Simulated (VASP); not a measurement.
Si3Ge3N8, 14 atoms in the cell. It takes space group Pm (No. 6, monoclinic). Conventional cell: a = 7.809 Å, b = 2.992 Å, c = 7.835 Å, α = 90.00°, β = 119.88°, γ = 90.00°. Si (site symmetry m) has 4 N at 1.73 to 1.78 Å within 2.3 Å. Si (site symmetry m) has 4 N at 1.74 to 1.78 Å within 2.3 Å. Si (site symmetry m) has 4 N at 1.74 to 1.77 Å within 2.3 Å. Ge (site symmetry m) has 4 N at 1.81 to 1.83 Å within 2.4 Å. Ge (site symmetry m) has 4 N at 1.80 to 1.82 Å within 2.4 Å. Within 2.4 Å of Ge (site symmetry m) lie 4 N at 1.80 to 1.85 Å. N (site symmetry m) has 2 Si at 1.74 Å and 1 Ge at 1.82 Å within 2.3 Å. Within 2.3 Å of N (site symmetry m) lie 1 Si at 1.74 Å and 2 Ge at 1.82 to 1.83 Å. 

```yaml
Program: VASP 6.6.1
Task: single point
Functional: r2SCAN
Potentials_or_basis: VASP PAW PBE potentials, release 64 (Si, Ge_d, N)
Cutoff: 520 eV
k_mesh: 4 × 8 × 4
Occupations: fermi-dirac, width 0.02 eV
Spin: no spin polarisation
Dipole_correction: no
Further_INCAR_settings: ALGO = Normal; EDIFF = 1e-07; NBANDS = 60
```

Potentials or basis: VASP PAW PBE potentials, release 64 (Si, Ge_d, N).

Run with:

```bash
$ cat potpaw_PBE.64/Si/POTCAR potpaw_PBE.64/Ge_d/POTCAR potpaw_PBE.64/N/POTCAR > POTCAR
$ cp INCAR.step1 INCAR
$ mpirun -np 1 vasp_std > vasp.out
$ cp INCAR.step2 INCAR
$ mpirun -np 1 vasp_std > vasp.out
```

Hardware: 1 thread of AMD EPYC 9755 128-Core Processor, on a shared host.

Question: How long does it take, and how much memory?

Answer: It took 61 min on 1 thread of AMD EPYC 9755 128-Core Processor, with other jobs on the host, peak memory 0.51 GiB. Counts: k points 50.
